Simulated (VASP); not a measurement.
# InAs in VASP: notebook, part 2 of 2

VASP 6.6.1. The steps go on from the part before.

**3. Single point, PBE+D3(BJ) (layers slid over each other)**

INCAR reads:

```
ALGO = Normal
DIPOL = 0.5 0.5 0.388
EDIFF = 1E-6
ENCUT = 400
GGA = PE
GGA_COMPAT = F
IDIPOL = 3
ISIF = 2
ISMEAR = 0
IVDW = 12
LASPH = T
LCHARG = T
LDIPOL = T
LELF = T
LREAL = F
LVACPOTAV = T
LVHAR = T
LWAVE = F
NBANDS = 26
NELM = 120
NELMDL = -8
PREC = Accurate
SIGMA = 0.05
```

KPOINTS reads:

```
k-points
0
Gamma
  6 6 1
```

POSCAR reads:

```
InAs
1.0
    4.3353547912      0.0000000000      0.0000000000
   -2.1676773956      3.7545273836      0.0000000000
    0.0000000000      0.0000000000     18.8390652132
In As
2 2
Direct
    0.3333333333      0.6666666667      0.2744049425
    0.0000000000      1.4444444444      0.5376628351
    0.6666666667      0.3333333333      0.2388653550
    0.3333333333      1.1111111111      0.5021232476
```

Potentials or basis: VASP PAW PBE potentials, release 64 (In_d, As).

Started as:

```console
$ cat potpaw_PBE.64/In_d/POTCAR potpaw_PBE.64/As/POTCAR > POTCAR
$ mpirun -np 1 vasp_std > vasp.out
```

OUTCAR:

```text
EDIFF = 1E-6
   ENCUT = 400
   GGA = PE
   ISIF = 2
   ISMEAR = 0
   IVDW = 12
   LASPH = T
   LREAL = F
   NELM = 120
   NELMDL = -8
   PREC = Accurate
 IVDW          = 12

 ion  position               nearest neighbor table
   1  0.333  0.667  0.274-   3 2.59   3 2.59   3 2.59
   2  0.000  0.444  0.538-   4 2.59   4 2.59   4 2.59
   3  0.667  0.333  0.239-   1 2.59   1 2.59   1 2.59
   4  0.333  0.111  0.502-   2 2.59   2 2.59   2 2.59

  LATTYP: Found a hexagonal cell.
 ALAT       =     4.3353547912
 C/A-ratio  =     4.3454494777

  Lattice vectors:

 A1 = (   4.3353547912,   0.0000000000,   0.0000000000)
 A2 = (  -2.1676773956,   3.7545273836,   0.0000000000)
 A3 = (   0.0000000000,   0.0000000000,  18.8390652132)

Analysis of symmetry for initial positions (statically):
=====================================================================
 Subroutine PRICEL returns:
 Original cell was already a primitive cell.

 Routine SETGRP: Setting up the symmetry group for a
 hexagonal supercell.

 Subroutine GETGRP returns: Found  1 space group operations
 (whereof  1 operations were pure point group operations)
 out of a pool of 24 trial point group operations.

The static configuration has the point symmetry C_1 .

Analysis of symmetry for dynamics (positions and initial velocities):
=====================================================================
 Subroutine PRICEL returns:
 Original cell was already a primitive cell.

 Routine SETGRP: Setting up the symmetry group for a
 hexagonal supercell.

 Subroutine GETGRP returns: Found  1 space group operations
 (whereof  1 operations were pure point group operations)
 out of a pool of 24 trial point group operations.

The dynamic configuration has the point symmetry C_1 .

 Subroutine INISYM returns: Found  1 space group operations
 (whereof  1 operations are pure point group operations),
 and found     1 'primitive' translations

----------------------------------------------------------------------------------------

                                     Primitive cell

  volume of cell :     306.6474

  direct lattice vectors                    reciprocal lattice vectors
     4.335354791  0.000000000  0.000000000     0.230661629  0.133172554  0.000000000
    -2.167677396  3.754527384  0.000000000     0.000000000  0.266345108  0.000000000
     0.000000000  0.000000000 18.839065213     0.000000000  0.000000000  0.053081190

  length of vectors
     4.335354791  4.335354791 18.839065213     0.266345108  0.266345108  0.053081190

  position of ions in fractional coordinates (direct lattice)
     0.333333333  0.666666667  0.274404942
     1.000000000  0.444444444  0.537662835
     0.666666667  0.333333333  0.238865355
     0.333333333  0.111111111  0.502123248

  ion indices of the primitive-cell ions
   primitive index   ion index
                 1           1
                 2           2
                 3           3
                 4           4

----------------------------------------------------------------------------------------

 KPOINTS: k-points

Automatic generation of k-mesh.
 Grid dimensions read from file:
 generate k-points for:    6    6    1

 Generating k-lattice:

  Cartesian coordinates                     Fractional coordinates (reciprocal lattice)
     0.038443605  0.022195426  0.000000000     0.166666667 -0.000000000  0.000000000
     0.000000000  0.044390851  0.000000000     0.000000000  0.166666667  0.000000000
     0.000000000  0.000000000  0.053081190     0.000000000  0.000000000  1.000000000

  Length of vectors
     0.044390851  0.044390851  0.053081190

  Shift w.r.t. Gamma in fractional coordinates (k-lattice)
     0.000000000  0.000000000  0.000000000

 Subroutine IBZKPT returns following result:
 ===========================================

 Found     20 irreducible k-points:

 Following reciprocal coordinates:
            Coordinates               Weight
  0.000000  0.000000  0.000000      1.000000
  0.166667  0.000000  0.000000      2.000000
  0.000000  0.166667  0.000000      2.000000
 -0.166667  0.166667  0.000000      2.000000
  0.333333  0.000000  0.000000      2.000000
  0.000000  0.333333  0.000000      2.000000
[... 12 lines left out ...]
  0.500000 -0.166667  0.000000      2.000000
  0.333333  0.333333  0.000000      2.000000
   k-points           NKPTS =     20   k-points in BZ     NKDIM =     20   number of bands    NBANDS=     26
   number of dos      NEDOS =    301   number of ions     NIONS =      4
   total plane-waves  NPLWV =  98784
   dimension x,y,z NGX =    28 NGY =   28 NGZ =  126
   dimension x,y,z NGXF=    56 NGYF=   56 NGZF=  252
   ions per type =               2   2
   NGX,Y,Z   is equivalent  to a cutoff of  10.74, 10.74, 11.12 a.u.
   NGXF,Y,Z  is equivalent  to a cutoff of  21.47, 21.47, 22.24 a.u.
 SYSTEM =  unknown system
   PREC   = accura    normal or accurate (medium, high low for compatibility)
   ISTART =      0    job   : 0-new  1-cont  2-samecut
   ICHARG =      2    charge: 1-file 2-atom 10-const
   ISPIN  =      1    spin polarized calculation?
   LNONCOLLINEAR =      F non collinear calculations
   LSORBIT =      F    spin-orbit coupling
   LASPH  =      T    aspherical Exc in radial PAW
   ENCUT  =  400.0 eV  29.40 Ry    5.42 a.u.   7.07  7.07 30.72*2*pi/ulx,y,z
   NELM   =    120;   NELMIN=  2; NELMDL= -8     # of ELM steps
   EDIFF  = 0.1E-05   stopping-criterion for ELM
   LREAL  =      F    real-space projection
   EDIFFG = 0.1E-04   stopping-criterion for IOM
   NSW    =      0    number of steps for IOM
   IBRION =     -1    ionic relax: 0-MD 1-quasi-New 2-CG
   NFREE  =      0    steps in history (QN), initial steepest desc. (CG)
   ISIF   =      2    stress and relaxation
   ISYM   =      2    0-nonsym 1-usesym 2-fastsym
   POTIM  = 0.5000    time-step for ionic-motion
   TEBEG  =    0.0;   TEEND  =   0.0 temperature during run
   PSTRESS=    0.0 pullay stress
   NELECT =      36.0000    total number of electrons
   NUPDOWN=      -1.0000    fix difference up-down
   EMIN   =  10.00;   EMAX   =-10.00  energy-range for DOS
   EFERMI =   0.00;   METHOD = LEGACY
   ISMEAR =     0;   SIGMA  =   0.05  broadening in eV -4-tet -1-fermi 0-gaus
   EFERMI_NEDOS =   21; number of points for ismear=-14 and -15
   IALGO  =     38    algorithm
   IMIX   =      4    mixing-type and parameters
     AMIX     =   0.40;   BMIX     =  1.00
     AMIX_MAG =   1.60;   BMIX_MAG =  1.00
  volume/ion in A,a.u.               =      76.66       517.34
  Fermi-wavevector in a.u.,A,eV,Ry     =   0.801609  1.514821  8.742790  0.642577
  Thomas-Fermi vector in A             =   1.909129
   LORBIT       =      0    0 simple, 1 ext, 2 COOP (PROOUT), +10 PAW based schemes
   GGA     = PE    functional components
   LHFCALC =     F    Hartree Fock is set to
   AEXX    =    0.0000 exact exchange contribution
   IVDW    =    12    specifies the selected vdW correction
   LEPSILON=     F    determine dielectric tensor
   LRPA    =     F    only Hartree local field effects (RPA)
 non-spin polarized calculation
 Gauss-broadening in eV      SIGMA  =   0.05
  energy-cutoff  :      400.00
  volume of cell :      306.65
 maximum number of plane-waves:      5613
   NGX = 15   NGY = 15   NGZ = 61

 number of electron      36.0000002 magnetization

 dipolmoment           0.000000      0.000000     -0.154306 electrons x Angstroem

 Free energy of the ion-electron system (eV)
  ---------------------------------------------------
  ext. energy  EPLUGINS =         0.00000000
  ---------------------------------------------------
  free energy    TOTEN  =       -13.82532015 eV

  energy without entropy =      -13.82446092  energy(sigma->0) =      -13.82489053

 E-fermi :  -1.3118     XC(G=0):  -4.2322

 val. band max:       -1.3696366941   @ k =   0.0000   0.0000   0.0000
 cond. band min:      -1.2691132399   @ k =   0.0000   0.0000   0.0000
 fundamental gap:      0.1005234542
 Fermi energy:        -1.3117951322

 k-point     1 :       0.0000    0.0000    0.0000
  band No.  band energies     occupation
      1     -16.2171      2.00000
      2     -16.1034      2.00000
      3     -16.1029      2.00000
      4     -16.0180      2.00000
      5     -16.0169      2.00000
      6     -15.4588      2.00000
[... 569 lines left out ...]
     25       4.3725      0.00000
     26       4.9261      0.00000

------------------------ aborting loop because EDIFF is reached ----------------------------------------

 Edisp (eV)   -0.67487

 E8    (eV) :    -0.3195

  FORCE on cell =-STRESS in cart. coord.  units (eV):
  Direction    XX          YY          ZZ          XY          YZ          ZX
  --------------------------------------------------------------------------------------
  -------------------------------------------------------------------------------------
  Total      -0.03330    -0.06351    -0.52475     0.04012    -0.07000    -0.04720
  in kB      -0.17398    -0.33185    -2.74171     0.20960    -0.36573    -0.24659
  external pressure =       -1.08 kB  Pullay stress =        0.00 kB

 VOLUME and BASIS-vectors are now :
 -----------------------------------------------------------------------------
  energy-cutoff  :      400.00
  volume of cell :      306.65
      direct lattice vectors                 reciprocal lattice vectors
     4.335354791  0.000000000  0.000000000     0.230661629  0.133172554  0.000000000
    -2.167677396  3.754527384  0.000000000     0.000000000  0.266345108  0.000000000
     0.000000000  0.000000000 18.839065213     0.000000000  0.000000000  0.053081190

 POSITION                                       TOTAL-FORCE (eV/Angst)
 -----------------------------------------------------------------------------------
     -0.00000      2.50302      5.16953        -0.004224      0.002777      0.111868
     -0.96341      1.66868     10.12907        -0.003575      0.003544     -0.022749
      2.16768      1.25151      4.50000         0.012779      0.012126     -0.004548
      1.20427      0.41717      9.45953        -0.004981     -0.018447     -0.084571
 -----------------------------------------------------------------------------------
    total drift:                                0.000231      0.000197     -0.001112

  FREE ENERGIE OF THE ION-ELECTRON SYSTEM (eV)
  ---------------------------------------------------
  free  energy   TOTEN  =       -14.5001902991 eV

  energy  without entropy=      -14.4993310653  energy(sigma->0) =      -14.49976068

 vacuum level on the upper side and lower side of the slab         2.387         4.102
```

stdout:

```text
POSCAR found type information on POSCAR InAs
 POSCAR found :  2 types and       4 ions
 scaLAPACK will be used
 LDA part: xc-table for (Slater+PW92), standard interpolation
 POSCAR, INCAR and KPOINTS ok, starting setup
 FFT: planning ... GRIDC
 FFT: planning ... GRID_SOFT
 FFT: planning ... GRID
 WAVECAR not read
 entering main loop
 -----------------------------------------------------------------------------
|                                                                             |
|           W    W    AA    RRRRR   N    N  II  N    N   GGGG   !!!           |
|           W    W   A  A   R    R  NN   N  II  NN   N  G    G  !!!           |
|           W    W  A    A  R    R  N N  N  II  N N  N  G       !!!           |
|           W WW W  AAAAAA  RRRRR   N  N N  II  N  N N  G  GGG   !            |
|           WW  WW  A    A  R   R   N   NN  II  N   NN  G    G                |
|           W    W  A    A  R    R  N    N  II  N    N   GGGG   !!!           |
|                                                                             |
|     Did not find any points to average over, which means that no vacuum     |
|     field-free region was found. Please increase the size of  your cell     |
|     in the dimension of the dipole correction to obtain accurate            |
|     workfunction values.                                                    |
|                                                                             |
 -----------------------------------------------------------------------------
```

It took 4.2 min on 1 thread of Intel Xeon 8481C, shared host; peak memory 0.36 GiB.

What came out:

| Item | Value |
| --- | --- |
| Free energy | -14.5002 eV |
| Largest force | 0.112 eV/Å |
| Band gap on the k mesh | 0.10 eV |
| Dispersion energy per atom | -0.169 eV |

Forces on the atoms (eV/Å):
```
In  -0.004  0.003  0.112
In  -0.004  0.004 -0.023
As   0.013  0.012 -0.005
As  -0.005 -0.018 -0.085
```

Levels at points of the mesh, in eV from the valence-band top:
```
           k point  band 14  band 15  band 16  band 17  band 18  band 19  band 20  band 21  band 22  band 23
(0.00, 0.00, 0.00)    -2.24    -0.77    -0.76     0.00     0.00     0.10     0.85     2.41     3.75     4.22
(0.50, 0.00, 0.00)    -5.01    -2.01    -1.28    -1.23    -0.47     0.94     1.61     2.06     2.79     5.02
(0.00, 0.50, 0.00)    -5.01    -2.00    -1.29    -1.23    -0.45     0.83     1.76     1.98     2.78     4.95
(0.50, 0.50, 0.00)    -5.01    -2.00    -1.30    -1.23    -0.42     0.86     1.71     2.00     2.77     4.97
```

Caveat: the cell differs from its parent crystal (layers slid over each other); semilocal functionals underestimate gaps, and a narrow one can read as zero; spin-orbit coupling is left out, which moves the levels of the heavy elements.
